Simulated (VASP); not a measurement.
# GaN (Cm) in VASP: further runs

The runs below take GaN through single point, with PBEsol.

Program: VASP 6.6.1. These are calculated values, not measurements. Logs are shortened: lines on timing, memory, paths and dates and some standing lists are left out, and cuts for length are marked.

**1. The cell of the first run**

Symmetry: Cm, No. 8, monoclinic system. The conventional cell has a = 5.520 Å, b = 3.187 Å, c = 3.187 Å, α = 90.00°, β = 125.26°, γ = 90.00°. Within 2.4 Å of Ga (site symmetry m) lie 4 N at 1.83 to 2.08 Å. Within 2.4 Å of N (site symmetry m) lie 4 Ga at 1.83 to 2.08 Å.

**2. Single point, PBEsol (atom 1 (Ga) moved by (-0.150, +0.000) A along [1 1 0] and z)**

The input, INCAR:

```
PREC     = Accurate       # precision mode
ENCUT    = 520            # plane-wave cutoff, eV
EDIFF    = 1E-6           # SCF threshold, eV
ISMEAR   = 0              # smearing method
SIGMA    = 0.05           # smearing width, eV
LREAL    = F              # projectors in reciprocal space
LASPH    = T              # aspherical terms in the spheres
NELM     = 100            # most SCF steps
ALGO     = Normal         # electronic algorithm
ISIF     = 2              # what is computed and relaxed
LWAVE    = F              # write WAVECAR
LCHARG   = T              # write CHGCAR
GGA      = PS             # functional
LELF     = T              # ELF
LVHAR    = T            
NBANDS   = 16             # bands
```

The input, KPOINTS:

```
regular mesh
0
Gamma
  10 10 10
```

The input, POSCAR:

```
GaN
1.0
    0.0000000000      2.2535006075      2.2535006075
    2.2535006075      0.0000000000      2.2535006075
    2.2535006075      2.2535006075      0.0000000000
Ga N
1 1
Direct
    0.0000000000      0.0000000000     -0.0470672237
    0.7500000000      0.7500000000      0.7500000000
```

Potentials or basis: VASP PAW PBE potentials, release 64 (Ga_d, N).

On the command line:

```bash
cat potpaw_PBE.64/Ga_d/POTCAR potpaw_PBE.64/N/POTCAR > POTCAR
mpirun -np 1 vasp_std > vasp.out
```

OUTCAR:

```text
PREC = Accurate
   ENCUT = 520
   EDIFF = 1E-6
   ISMEAR = 0
   LREAL = F
   LASPH = T
   NELM = 100
   ISIF = 2
   GGA = PS

 ion  position               nearest neighbor table
   1  0.000  0.000  0.953-   2 1.83   2 1.96   2 1.96   2 2.08
   2  0.750  0.750  0.750-   1 1.83   1 1.96   1 1.96   1 2.08

  LATTYP: Found a face centered cubic cell.
 ALAT       =     4.5070012150

  Lattice vectors:

 A1 = (   0.0000000000,   2.2535006075,   2.2535006075)
 A2 = (   2.2535006075,   0.0000000000,   2.2535006075)
 A3 = (   2.2535006075,   2.2535006075,   0.0000000000)

Analysis of symmetry for initial positions (statically):
=====================================================================
 Subroutine PRICEL returns:
 Original cell was already a primitive cell.

 Routine SETGRP: Setting up the symmetry group for a
 face centered cubic supercell.

 Subroutine GETGRP returns: Found  2 space group operations
 (whereof  2 operations were pure point group operations)
 out of a pool of 48 trial point group operations.

The static configuration has the point symmetry C_1h.

Analysis of symmetry for dynamics (positions and initial velocities):
=====================================================================
 Subroutine PRICEL returns:
 Original cell was already a primitive cell.

 Routine SETGRP: Setting up the symmetry group for a
 face centered cubic supercell.

 Subroutine GETGRP returns: Found  2 space group operations
 (whereof  2 operations were pure point group operations)
 out of a pool of 48 trial point group operations.

The dynamic configuration has the point symmetry C_1h.

 Subroutine INISYM returns: Found  2 space group operations
 (whereof  2 operations are pure point group operations),
 and found     1 'primitive' translations

----------------------------------------------------------------------------------------

                                     Primitive cell

  volume of cell :      22.8877

  direct lattice vectors                    reciprocal lattice vectors
     0.000000000  2.253500607  2.253500607    -0.221877020  0.221877020  0.221877020
     2.253500607  0.000000000  2.253500607     0.221877020 -0.221877020  0.221877020
     2.253500607  2.253500607  0.000000000     0.221877020  0.221877020 -0.221877020

  length of vectors
     3.186931122  3.186931122  3.186931122     0.384302272  0.384302272  0.384302272

  position of ions in fractional coordinates (direct lattice)
     0.000000000  0.000000000  0.952932776
     0.750000000  0.750000000  0.750000000

  ion indices of the primitive-cell ions
   primitive index   ion index
                 1           1
                 2           2

----------------------------------------------------------------------------------------

 KPOINTS: regular mesh

Automatic generation of k-mesh.
 Grid dimensions read from file:
 generate k-points for:   10   10   10

 Generating k-lattice:

  Cartesian coordinates                     Fractional coordinates (reciprocal lattice)
    -0.022187702  0.022187702  0.022187702     0.100000000  0.000000000  0.000000000
     0.022187702 -0.022187702  0.022187702     0.000000000  0.100000000  0.000000000
     0.022187702  0.022187702 -0.022187702     0.000000000  0.000000000  0.100000000

  Length of vectors
     0.038430227  0.038430227  0.038430227

  Shift w.r.t. Gamma in fractional coordinates (k-lattice)
     0.000000000  0.000000000  0.000000000

 Subroutine IBZKPT returns following result:
 ===========================================

 Found    282 irreducible k-points:

 Following reciprocal coordinates:
            Coordinates               Weight
  0.000000  0.000000  0.000000      1.000000
  0.100000  0.000000  0.000000      4.000000
  0.000000  0.000000  0.100000      2.000000
  0.100000  0.100000  0.100000      2.000000
  0.200000  0.000000  0.000000      4.000000
  0.000000  0.000000  0.200000      2.000000
[... 16 lines left out ...]
  0.200000  0.100000  0.200000      4.000000
  0.100000 -0.100000 -0.100000      4.000000
 [... further k-points ...]
   k-points           NKPTS =    282   k-points in BZ     NKDIM =    282   number of bands    NBANDS=     16
   number of dos      NEDOS =    301   number of ions     NIONS =      2
   total plane-waves  NPLWV =  13824
   dimension x,y,z NGX =    24 NGY =   24 NGZ =   24
   dimension x,y,z NGXF=    48 NGYF=   48 NGZF=   48
   ions per type =               1   1
   NGX,Y,Z   is equivalent  to a cutoff of  12.52, 12.52, 12.52 a.u.
   NGXF,Y,Z  is equivalent  to a cutoff of  25.04, 25.04, 25.04 a.u.
 SYSTEM =  unknown system
   PREC   = accura    normal or accurate (medium, high low for compatibility)
   ISTART =      0    job   : 0-new  1-cont  2-samecut
   ICHARG =      2    charge: 1-file 2-atom 10-const
   ISPIN  =      1    spin polarized calculation?
   LNONCOLLINEAR =      F non collinear calculations
   LSORBIT =      F    spin-orbit coupling
   LASPH  =      T    aspherical Exc in radial PAW
   ENCUT  =  520.0 eV  38.22 Ry    6.18 a.u.   5.93  5.93  5.93*2*pi/ulx,y,z
   NELM   =    100;   NELMIN=  2; NELMDL= -5     # of ELM steps
   EDIFF  = 0.1E-05   stopping-criterion for ELM
   LREAL  =      F    real-space projection
   EDIFFG = 0.1E-04   stopping-criterion for IOM
   NSW    =      0    number of steps for IOM
   IBRION =     -1    ionic relax: 0-MD 1-quasi-New 2-CG
   NFREE  =      0    steps in history (QN), initial steepest desc. (CG)
   ISIF   =      2    stress and relaxation
   ISYM   =      2    0-nonsym 1-usesym 2-fastsym
   POTIM  = 0.5000    time-step for ionic-motion
   TEBEG  =    0.0;   TEEND  =   0.0 temperature during run
   PSTRESS=    0.0 pullay stress
   NELECT =      18.0000    total number of electrons
   NUPDOWN=      -1.0000    fix difference up-down
   EMIN   =  10.00;   EMAX   =-10.00  energy-range for DOS
   EFERMI =   0.00;   METHOD = LEGACY
   ISMEAR =     0;   SIGMA  =   0.05  broadening in eV -4-tet -1-fermi 0-gaus
   EFERMI_NEDOS =   21; number of points for ismear=-14 and -15
   IALGO  =     38    algorithm
   IMIX   =      4    mixing-type and parameters
     AMIX     =   0.40;   BMIX     =  1.00
     AMIX_MAG =   1.60;   BMIX_MAG =  1.00
  volume/ion in A,a.u.               =      11.44        77.23
  Fermi-wavevector in a.u.,A,eV,Ry     =   1.511117  2.855596 31.068543  2.283473
  Thomas-Fermi vector in A             =   2.621216
   LORBIT       =      0    0 simple, 1 ext, 2 COOP (PROOUT), +10 PAW based schemes
   GGA     = PS    functional components
   LHFCALC =     F    Hartree Fock is set to
   AEXX    =    0.0000 exact exchange contribution
   IVDW    =     0    specifies the selected vdW correction
   LEPSILON=     F    determine dielectric tensor
   LRPA    =     F    only Hartree local field effects (RPA)
 non-spin polarized calculation
 Gauss-broadening in eV      SIGMA  =   0.05
  energy-cutoff  :      520.00
  volume of cell :       22.89
 maximum number of plane-waves:       636
   NGX = 11   NGY = 11   NGZ = 11

 number of electron      18.0000002 magnetization

 Free energy of the ion-electron system (eV)
  ---------------------------------------------------
  ext. energy  EPLUGINS =         0.00000000
  ---------------------------------------------------
  free energy    TOTEN  =       -12.98471017 eV

  energy without entropy =      -12.98471017  energy(sigma->0) =      -12.98471017

 E-fermi :   5.6062     XC(G=0): -11.9004

 val. band max:        5.3847743380   @ k =   0.0000   0.0000   0.0000
 cond. band min:       6.8392745547   @ k =   0.0000   0.0000   0.0000
 fundamental gap:      1.4545002167
 Fermi energy:         5.6061568969

 k-point     1 :       0.0000    0.0000    0.0000
  band No.  band energies     occupation
      1     -10.8625      2.00000
      2      -8.3238      2.00000
      3      -8.2863      2.00000
      4      -8.2203      2.00000
      5      -7.9743      2.00000
      6      -7.9678      2.00000
[... 8 lines left out ...]
     15      23.4814      0.00000
     16      23.8493      0.00000

 k-point     2 :       0.1000    0.0000    0.0000
  band No.  band energies     occupation
      1     -10.7516      2.00000
      2      -8.3172      2.00000
      3      -8.2653      2.00000
      4      -8.1812      2.00000
      5      -7.9756      2.00000
      6      -7.9692      2.00000
[... 8 lines left out ...]
     15      22.5429      0.00000
     16      22.6854      0.00000

 k-point     3 :       0.0000    0.0000    0.1000
  band No.  band energies     occupation
      1     -10.7597      2.00000
      2      -8.3163      2.00000
      3      -8.2759      2.00000
      4      -8.1713      2.00000
      5      -7.9754      2.00000
      6      -7.9685      2.00000
[... 8 lines left out ...]
     15      22.6637      0.00000
     16      22.7615      0.00000

 k-point     4 :       0.1000    0.1000    0.1000
  band No.  band energies     occupation
      1     -10.7435      2.00000
      2      -8.3015      2.00000
      3      -8.2682      2.00000
      4      -8.1943      2.00000
      5      -7.9756      2.00000
      6      -7.9697      2.00000
[... 8 lines left out ...]
     15      22.4571      0.00000
     16      22.5825      0.00000

 k-point     5 :       0.2000    0.0000    0.0000
  band No.  band energies     occupation
      1     -10.4696      2.00000
      2      -8.2883      2.00000
      3      -8.2298      2.00000
      4      -8.0242      2.00000
      5      -7.9707      2.00000
      6      -7.9677      2.00000
[... 8 lines left out ...]
     15      21.7272      0.00000
     16      21.9262      0.00000

 k-point     6 :       0.0000    0.0000    0.2000
  band No.  band energies     occupation
      1     -10.5005      2.00000
      2      -8.2946      2.00000
      3      -8.2529      2.00000
      4      -7.9913      2.00000
      5      -7.9739      2.00000
      6      -7.9658      2.00000
[... 8 lines left out ...]
     15      22.0009      0.00000
     16      22.0830      0.00000
[... 267 lines left out ...]
 k-point    21 :       0.1000    0.0000    0.2000
  band No.  band energies     occupation
      1     -10.5089      2.00000
      2      -8.2813      2.00000
      3      -8.2421      2.00000
      4      -8.0702      2.00000
      5      -7.9637      2.00000
      6      -7.9534      2.00000
[... 8 lines left out ...]
     15      23.4299      0.00000
     16      23.9734      0.00000

 k-point    22 :       0.1000    0.1000   -0.1000
  band No.  band energies     occupation
      1     -10.5084      2.00000
      2      -8.3117      2.00000
      3      -8.2347      2.00000
      4      -8.0571      2.00000
      5      -7.9593      2.00000
      6      -7.9540      2.00000
[... 8 lines left out ...]
     15      23.5222      0.00000
     16      24.0244      0.00000

 k-point    23 :       0.2000    0.1000    0.2000
  band No.  band energies     occupation
      1     -10.4787      2.00000
      2      -8.2471      2.00000
      3      -8.2275      2.00000
      4      -8.1071      2.00000
      5      -7.9777      2.00000
      6      -7.9520      2.00000
[... 8 lines left out ...]
     15      23.5075      0.00000
     16      23.7089      0.00000

 k-point    24 :       0.1000   -0.1000   -0.1000
  band No.  band energies     occupation
      1     -10.4994      2.00000
      2      -8.3031      2.00000
      3      -8.2169      2.00000
      4      -8.0765      2.00000
      5      -7.9617      2.00000
      6      -7.9546      2.00000
[... 8 lines left out ...]
     15      23.6499      0.00000
     16      23.8043      0.00000

 [... further k-points ...]
[... 5 lines left out ...]
  --------------------------------------------------------------------------------------
  -------------------------------------------------------------------------------------
  Total        0.0577059      0.0577059      0.2835183      0.4151153      0.8870448      0.8870443
  in kB        4.0395026      4.0395026     19.8467163     29.0587077     62.0944941     62.0944583
  external PRESSURE =       9.3085739 kB  Pullay stress =       0.0000000 kB

 VOLUME and BASIS-vectors are now :
 -----------------------------------------------------------------------------
  energy-cutoff  :      520.00
  volume of cell :       22.89
      direct lattice vectors                 reciprocal lattice vectors
     0.000000000  2.253500607  2.253500607    -0.221877020  0.221877020  0.221877020
     2.253500607  0.000000000  2.253500607     0.221877020 -0.221877020  0.221877020
     2.253500607  2.253500607  0.000000000     0.221877020  0.221877020 -0.221877020

 POSITION                                       TOTAL-FORCE (eV/Angst)
 -----------------------------------------------------------------------------------
      2.14743      2.14743      0.00000         1.318593      1.318593      0.603356
      3.38025      3.38025      3.38025        -1.318593     -1.318593     -0.603356
 -----------------------------------------------------------------------------------
    total drift:                               -0.000047     -0.000047      0.000102

  FREE ENERGIE OF THE ION-ELECTRON SYSTEM (eV)
  ---------------------------------------------------
  free  energy   TOTEN  =       -12.9847101675 eV

  energy  without entropy=      -12.9847101675  energy(sigma->0) =      -12.98471017
```

Wall time 42 s (1 thread of Intel Xeon Platinum 8559C (Emerald Rapids), shared host); peak memory 0.22 GiB.

What came out:

| Property | Result |
| --- | --- |
| Free energy | -12.9847 eV |
| Pressure | 0.9 GPa |
| Largest force | 1.960 eV/Å |
| Band gap on the k mesh | 1.45 eV, direct |

Forces in eV/Å, atoms in the order of the input:
```
Ga   1.319  1.319  0.603
N   -1.319 -1.319 -0.603
```

Stress tensor (GPa, compression positive):
```
0.40 2.91 6.21
2.91 0.40 6.21
6.21 6.21 1.98
```

Caveat: the cell differs from its parent crystal (atom 1 (Ga) moved by (-0.150, +0.000) A along [1 1 0] and z); the PAW data sets were made with another functional, which shifts forces and pressure a little.

[end of part 1 of 2]
